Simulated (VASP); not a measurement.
ZrB, 2 atoms in the cell. It takes space group Fm-3m (No. 225, cubic). The conventional cell has a = 4.650 Å, b = 4.650 Å, c = 4.650 Å, α = 90.00°, β = 90.00°, γ = 90.00°. Within 3.1 Å of Zr (site symmetry m-3m) lie 6 B at 2.33 Å. B (site symmetry m-3m) has 6 Zr at 2.33 Å within 3.1 Å. 

* Program: VASP 6.6.1
* Task: single point
* Functional: r2SCAN
* Potentials or basis: VASP PAW PBE potentials, release 64 (Zr_sv, B)
* Cutoff: 550 eV
* k mesh: 12 × 12 × 12
* Occupations: gaussian, width 0.025 eV
* Spin: no spin polarisation
* Dipole correction: no
* Further INCAR settings: ALGO = Normal; EDIFF = 1e-06; NBANDS = 14

Potentials or basis: VASP PAW PBE potentials, release 64 (Zr_sv, B).

Run with:

```bash
$ cat potpaw_PBE.64/Zr_sv/POTCAR potpaw_PBE.64/B/POTCAR > POTCAR
$ cp INCAR.step1 INCAR
$ mpirun -np 1 vasp_std > vasp.out
$ cp INCAR.step2 INCAR
$ mpirun -np 1 vasp_std > vasp.out
```

Hardware: 1 thread of Intel(R) Xeon(R) Processor (Emerald Rapids), with other jobs on the host.

How long does it take, and how much memory?

Wall time 2.4 min on 1 thread of Intel(R) Xeon(R) Processor (Emerald Rapids), on a shared host, peak memory 0.18 GiB. Counts: k points 72.
